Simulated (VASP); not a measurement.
# Si in VASP: further runs

Runs on Si. Level: PBE. Tasks: single point.

All numbers are computed with VASP 6.6.1; they aren't measurements. Logs are shortened: lines on timing, memory, paths and dates and some standing lists are left out, and cuts for length are marked.

## (1) The cell of the first run

The cell holds a slab with vacuum, 6 atoms: a = 2.670 Å, b = 4.360 Å, c = 22.294 Å, α = 90.00°, β = 90.00°, γ = 90.00°.

## (2) Single point, PBE

INCAR

```
SYSTEM = Si
PREC     = Accurate       ! precision mode
ENCUT    = 520            ! plane-wave cutoff, eV
EDIFF    = 1E-7           ! SCF threshold, eV
ISMEAR   = -1             ! smearing method
SIGMA    = 0.1            ! smearing width, eV
LREAL    = .FALSE.        ! projectors in reciprocal space
LASPH    = .TRUE.         ! aspherical terms in the spheres
NELM     = 60             ! most SCF steps
ALGO     = Normal         ! electronic algorithm
ISIF     = 2              ! what is computed and relaxed
LWAVE    = .FALSE.        ! write WAVECAR
LCHARG   = .FALSE.        ! write CHGCAR
LDIPOL   = .TRUE.       
IDIPOL   = 3            
DIPOL    = 0.5 0.5 0.500
GGA      = PE             ! functional
NBANDS   = 21             ! bands
```

KPOINTS

```
Automatic mesh
0
G
  15 10 1
  0 0 0
```

POSCAR

```
Si
1.0
    2.6702107599      0.0000000000      0.0000000000
    0.0000000000      4.3604359116      0.0000000000
    0.0000000000      0.0000000000     22.2937000000
Si
6
Direct
   -0.0002923168      0.2500000000      0.3540238151
    1.0000134797      0.7500000000      0.4056718092
    0.9998328105      0.2500000000      0.4723927671
    0.0001671919      0.7500000000      0.5276072280
    0.9999865138      0.2500000000      0.5943281954
    1.0002923200      0.7500000000      0.6459761859
```

Potentials or basis: VASP PAW PBE potentials, release 64 (Si).

Command:

```
$ cat potpaw_PBE.64/Si/POTCAR > POTCAR
$ mpirun -np 1 vasp_std > vasp.out
```

OUTCAR:

```text
SYSTEM = Si
   PREC = Accurate
   ENCUT = 520
   EDIFF = 1E-7
   ISMEAR = -1
   LREAL = .FALSE.
   LASPH = .TRUE.
   NELM = 60
   ISIF = 2
   GGA = PE

 ion  position               nearest neighbor table
   1  1.000  0.250  0.354-   2 2.47   2 2.47   3 2.64
   2  0.000  0.750  0.406-   1 2.47   1 2.47   3 2.64   3 2.64   4 2.72
   3  1.000  0.250  0.472-   4 2.50   4 2.50   1 2.64   2 2.64   2 2.64   5 2.72
   4  0.000  0.750  0.528-   3 2.50   3 2.50   6 2.64   5 2.64   5 2.64   2 2.72
   5  1.000  0.250  0.594-   6 2.47   6 2.47   4 2.64   4 2.64   3 2.72
   6  0.000  0.750  0.646-   5 2.47   5 2.47   4 2.64

  LATTYP: Found a simple orthorhombic cell.
 ALAT       =     2.6702107599
 B/A-ratio  =     1.6329931618
 C/A-ratio  =     8.3490413322

  Lattice vectors:

 A1 = (   2.6702107599,   0.0000000000,   0.0000000000)
 A2 = (   0.0000000000,   4.3604359116,   0.0000000000)
 A3 = (   0.0000000000,   0.0000000000,  22.2937000000)

Analysis of symmetry for initial positions (statically):
=====================================================================
 Subroutine PRICEL returns:
 Original cell was already a primitive cell.

 Routine SETGRP: Setting up the symmetry group for a
 simple orthorhombic supercell.

 Subroutine GETGRP returns: Found  4 space group operations
 (whereof  2 operations were pure point group operations)
 out of a pool of  8 trial point group operations.

The static configuration has the point symmetry S_2 .
 The point group associated with its full space group is C_2h.

Analysis of symmetry for dynamics (positions and initial velocities):
=====================================================================
 Subroutine PRICEL returns:
 Original cell was already a primitive cell.

 Routine SETGRP: Setting up the symmetry group for a
 simple orthorhombic supercell.

 Subroutine GETGRP returns: Found  4 space group operations
 (whereof  2 operations were pure point group operations)
 out of a pool of  8 trial point group operations.

The dynamic configuration has the point symmetry S_2 .
 The point group associated with its full space group is C_2h.

 Subroutine INISYM returns: Found  4 space group operations
 (whereof  2 operations are pure point group operations),
 and found     1 'primitive' translations

----------------------------------------------------------------------------------------

                                     Primitive cell

  volume of cell :     259.5719

  direct lattice vectors                    reciprocal lattice vectors
     2.670210760  0.000000000  0.000000000     0.374502273  0.000000000  0.000000000
     0.000000000  4.360435912  0.000000000     0.000000000  0.229334869  0.000000000
     0.000000000  0.000000000 22.293700000     0.000000000  0.000000000  0.044855722

  length of vectors
     2.670210760  4.360435912 22.293700000     0.374502273  0.229334869  0.044855722

  position of ions in fractional coordinates (direct lattice)
     0.999707683  0.250000000  0.354023815
     0.000013480  0.750000000  0.405671809
     0.999832811  0.250000000  0.472392767
     0.000167192  0.750000000  0.527607228
     0.999986514  0.250000000  0.594328195
     0.000292320  0.750000000  0.645976186

  ion indices of the primitive-cell ions
   primitive index   ion index
                 1           1
                 2           2
                 3           3
                 4           4
                 5           5
                 6           6

----------------------------------------------------------------------------------------

 KPOINTS: Automatic mesh

Automatic generation of k-mesh.
 Grid dimensions read from file:
 generate k-points for:   15   10    1

 Generating k-lattice:

  Cartesian coordinates                     Fractional coordinates (reciprocal lattice)
     0.024966818  0.000000000  0.000000000     0.066666667  0.000000000  0.000000000
     0.000000000  0.022933487  0.000000000     0.000000000  0.100000000  0.000000000
     0.000000000  0.000000000  0.044855722     0.000000000  0.000000000  1.000000000

  Length of vectors
     0.024966818  0.022933487  0.044855722

  Shift w.r.t. Gamma in fractional coordinates (k-lattice)
     0.000000000  0.000000000  0.000000000

 Subroutine IBZKPT returns following result:
 ===========================================

 Found     48 irreducible k-points:

 Following reciprocal coordinates:
            Coordinates               Weight
  0.000000  0.000000  0.000000      1.000000
  0.066667  0.000000  0.000000      2.000000
  0.133333  0.000000  0.000000      2.000000
  0.200000  0.000000  0.000000      2.000000
  0.266667  0.000000  0.000000      2.000000
  0.333333  0.000000  0.000000      2.000000
[... 16 lines left out ...]
  0.400000  0.200000  0.000000      4.000000
  0.466667  0.200000  0.000000      4.000000
 [... further k-points ...]
   k-points           NKPTS =     48   k-points in BZ     NKDIM =     48   number of bands    NBANDS=     21
   number of dos      NEDOS =    301   number of ions     NIONS =      6
   total plane-waves  NPLWV = 107520
   dimension x,y,z NGX =    20 NGY =   32 NGZ =  168
   dimension x,y,z NGXF=    40 NGYF=   64 NGZF=  336
   ions per type =               6
   NGX,Y,Z   is equivalent  to a cutoff of  12.45, 12.20, 12.53 a.u.
   NGXF,Y,Z  is equivalent  to a cutoff of  24.90, 24.40, 25.06 a.u.
 SYSTEM =  Si
   PREC   = accura    normal or accurate (medium, high low for compatibility)
   ISTART =      0    job   : 0-new  1-cont  2-samecut
   ICHARG =      2    charge: 1-file 2-atom 10-const
   ISPIN  =      1    spin polarized calculation?
   LNONCOLLINEAR =      F non collinear calculations
   LSORBIT =      F    spin-orbit coupling
   LASPH  =      T    aspherical Exc in radial PAW
   ENCUT  =  520.0 eV  38.22 Ry    6.18 a.u.   4.96  8.11 41.45*2*pi/ulx,y,z
   NELM   =     60;   NELMIN=  2; NELMDL= -5     # of ELM steps
   EDIFF  = 0.1E-06   stopping-criterion for ELM
   LREAL  =      F    real-space projection
   EDIFFG = 0.1E-05   stopping-criterion for IOM
   NSW    =      0    number of steps for IOM
   IBRION =     -1    ionic relax: 0-MD 1-quasi-New 2-CG
   NFREE  =      0    steps in history (QN), initial steepest desc. (CG)
   ISIF   =      2    stress and relaxation
   ISYM   =      2    0-nonsym 1-usesym 2-fastsym
   POTIM  = 0.5000    time-step for ionic-motion
   TEBEG  =    0.0;   TEEND  =   0.0 temperature during run
   PSTRESS=    0.0 pullay stress
   NELECT =      24.0000    total number of electrons
   NUPDOWN=      -1.0000    fix difference up-down
   EMIN   =  10.00;   EMAX   =-10.00  energy-range for DOS
   EFERMI =   0.00;   METHOD = LEGACY
   ISMEAR =    -1;   SIGMA  =   0.10  broadening in eV -4-tet -1-fermi 0-gaus
   EFERMI_NEDOS =   21; number of points for ismear=-14 and -15
   IALGO  =     38    algorithm
   IMIX   =      4    mixing-type and parameters
     AMIX     =   0.40;   BMIX     =  1.00
     AMIX_MAG =   1.60;   BMIX_MAG =  1.00
  volume/ion in A,a.u.               =      43.26       291.95
  Fermi-wavevector in a.u.,A,eV,Ry     =   0.740274  1.398916  7.456076  0.548006
  Thomas-Fermi vector in A             =   1.834637
   LORBIT       =      0    0 simple, 1 ext, 2 COOP (PROOUT), +10 PAW based schemes
   GGA     = PE    functional components
   LHFCALC =     F    Hartree Fock is set to
   AEXX    =    0.0000 exact exchange contribution
   IVDW    =     0    specifies the selected vdW correction
   LEPSILON=     F    determine dielectric tensor
   LRPA    =     F    only Hartree local field effects (RPA)
 non-spin polarized calculation
  energy-cutoff  :      520.00
  volume of cell :      259.57
 maximum number of plane-waves:      7074
 NGX is ok and might be reduce to    20
   NGX =  9   NGY = 17   NGZ = 83

 dipolmoment           0.000000      0.000000     -0.000000 electrons x Angstroem

 number of electron      24.0000003 magnetization

 dipolmoment           0.000000      0.000000      0.000000 electrons x Angstroem

 Free energy of the ion-electron system (eV)
  ---------------------------------------------------
  ext. energy  EPLUGINS =         0.00000000
  ---------------------------------------------------
  free energy    TOTEN  =       -29.42650674 eV

  energy without entropy =      -29.33533408  energy(sigma->0) =      -29.38092041

 E-fermi :   0.2478     XC(G=0):  -4.7376

 val. band max:        0.2356079884   @ k =   0.4667   0.1000   0.0000
 cond. band min:       0.2618842296   @ k =   0.0667   0.1000   0.0000
 fundamental gap:      0.0262762412
 Fermi energy:         0.2478107879

 k-point     1 :       0.0000    0.0000    0.0000
  band No.  band energies     occupation
      1     -12.7912      2.00000
      2     -11.4956      2.00000
      3      -9.4285      2.00000
      4      -6.5357      2.00000
      5      -5.3496      2.00000
      6      -5.3115      2.00000
[... 13 lines left out ...]
     20       5.8627      0.00000
     21       5.9343      0.00000

 k-point     2 :       0.0667    0.0000    0.0000
  band No.  band energies     occupation
      1     -12.7056      2.00000
      2     -11.4100      2.00000
      3      -9.3426      2.00000
      4      -6.4501      2.00000
      5      -5.2621      2.00000
      6      -5.2361      2.00000
[... 13 lines left out ...]
     20       5.0116      0.00000
     21       6.0467      0.00000

 k-point     3 :       0.1333    0.0000    0.0000
  band No.  band energies     occupation
      1     -12.4498      2.00000
      2     -11.1541      2.00000
      3      -9.0859      2.00000
      4      -6.1942      2.00000
      5      -5.0123      2.00000
      6      -5.0001      2.00000
[... 13 lines left out ...]
     20       5.0854      0.00000
     21       5.6223      0.00000
[... 457 lines left out ...]
 k-point    23 :       0.4000    0.2000    0.0000
  band No.  band energies     occupation
      1      -9.6467      2.00000
      2      -8.3433      2.00000
      3      -6.2602      2.00000
      4      -5.2247      2.00000
      5      -4.6421      2.00000
      6      -3.9335      2.00000
[... 13 lines left out ...]
     20       4.7326      0.00000
     21       4.8998      0.00000

 k-point    24 :       0.4667    0.2000    0.0000
  band No.  band energies     occupation
      1      -8.9903      2.00000
      2      -7.6661      2.00000
      3      -5.6317      2.00000
      4      -5.5223      2.00000
      5      -4.5945      2.00000
      6      -4.5066      2.00000
[... 13 lines left out ...]
     20       4.0405      0.00000
     21       4.7975      0.00000

 [... further k-points ...]

------------------------ aborting loop because EDIFF is reached ----------------------------------------

 vacuum level on the upper side and lower side of the slab       (xc-potential included)        -0.077        -0.077

  FORCE on cell =-STRESS in cart. coord.  units (eV):
  Direction    XX          YY          ZZ          XY          YZ          ZX
  --------------------------------------------------------------------------------------
  -------------------------------------------------------------------------------------
  Total       -8.4733458      0.2662010     -0.0515640      0.0000000      0.0000000     -0.0030133
  in kB      -52.3007494      1.6430952     -0.3182731      0.0000000      0.0000000     -0.0185991
  external PRESSURE =     -16.9919758 kB  Pullay stress =       0.0000000 kB

 VOLUME and BASIS-vectors are now :
 -----------------------------------------------------------------------------
  energy-cutoff  :      520.00
  volume of cell :      259.57
      direct lattice vectors                 reciprocal lattice vectors
     2.670210760  0.000000000  0.000000000     0.374502273  0.000000000  0.000000000
     0.000000000  4.360435912  0.000000000     0.000000000  0.229334869  0.000000000
     0.000000000  0.000000000 22.293700000     0.000000000  0.000000000  0.044855722

 POSITION                                       TOTAL-FORCE (eV/Angst)
 -----------------------------------------------------------------------------------
      2.66943      1.09011      7.89250         0.000506      0.000000      0.006325
      0.00004      3.27033      9.04393        -0.000121      0.000000     -0.000862
      2.66976      1.09011     10.53138         0.000206      0.000000      0.001617
      0.00045      3.27033     11.76232        -0.000206      0.000000     -0.001617
      2.67017      1.09011     13.24977         0.000121      0.000000      0.000862
      0.00078      3.27033     14.40120        -0.000506      0.000000     -0.006325
 -----------------------------------------------------------------------------------
    total drift:                                0.000001      0.000000      0.000003

  FREE ENERGIE OF THE ION-ELECTRON SYSTEM (eV)
  ---------------------------------------------------
  free  energy   TOTEN  =       -29.4265067446 eV

  energy  without entropy=      -29.3353340835  energy(sigma->0) =      -29.38092041

 vacuum level on the upper side and lower side of the slab         4.794         4.794
```

Wall time 3.9 min (1 thread of Intel Xeon 6975P-C (Granite Rapids), shared host); peak memory 0.42 GiB.

What came out:

| Item | Value |
| --- | --- |
| Free energy | -29.4265 eV |
| Largest force | 0.006 eV/Å |
| Band gap on the k mesh | zero (bands 12 and 13 overlap by 3.48 eV) |

Forces in eV/Å, atoms in the order of the input:
```
Si   0.001  0.000  0.006
Si   0.000  0.000 -0.001
Si   0.000  0.000  0.002
Si   0.000  0.000 -0.002
Si   0.000  0.000  0.001
Si  -0.001  0.000 -0.006
```

## (3) Single point, PBE

INCAR

```
PREC = Accurate
ENCUT = 520
EDIFF = 1E-7
ISMEAR = -1
SIGMA = 0.1
LREAL = False
LASPH = True
NELM = 80
ALGO = Normal
ISIF = 2
LWAVE = False
LCHARG = False
LDIPOL = True
IDIPOL = 3
DIPOL = 0.5 0.5 0.500
GGA = PE
NBANDS = 21
```

KPOINTS

```
Automatic mesh
0
Gamma
  15 10 1
```

POSCAR is that of step 2.

Potentials or basis: VASP PAW PBE potentials, release 64 (Si).

Command:

```
$ cat potpaw_PBE.64/Si/POTCAR > POTCAR
$ mpirun -np 1 vasp_std > vasp.out
```

Wall time 3.5 min (1 thread of Intel Xeon 6975P-C (Granite Rapids), shared host); peak memory 0.42 GiB.

Results (log left out):

```
Free energy            : -29.4265 eV
Largest force          : 0.006 eV/Å
Band gap on the k mesh : zero (bands 12 and 13 overlap by 3.48 eV)
```

Forces in eV/Å, atoms in the order of the input:
```
Si   0.001  0.000  0.006
Si   0.000  0.000 -0.001
Si   0.000  0.000  0.002
Si   0.000  0.000 -0.002
Si   0.000  0.000  0.001
Si  -0.001  0.000 -0.006
```

Levels at points of the mesh, in eV from the Fermi level:
```csv
k point,band 8,band 9,band 10,band 11,band 12,band 13,band 14,band 15,band 16,band 17
"(0.00, 0.00, 0.00)",-4.34,-3.02,-2.42,-1.90,-0.31,1.01,1.24,2.55,4.13,4.14
"(0.00, 0.50, 0.00)",-4.57,-1.54,-1.54,1.68,1.68,3.40,3.40,4.47,4.47,4.78
```
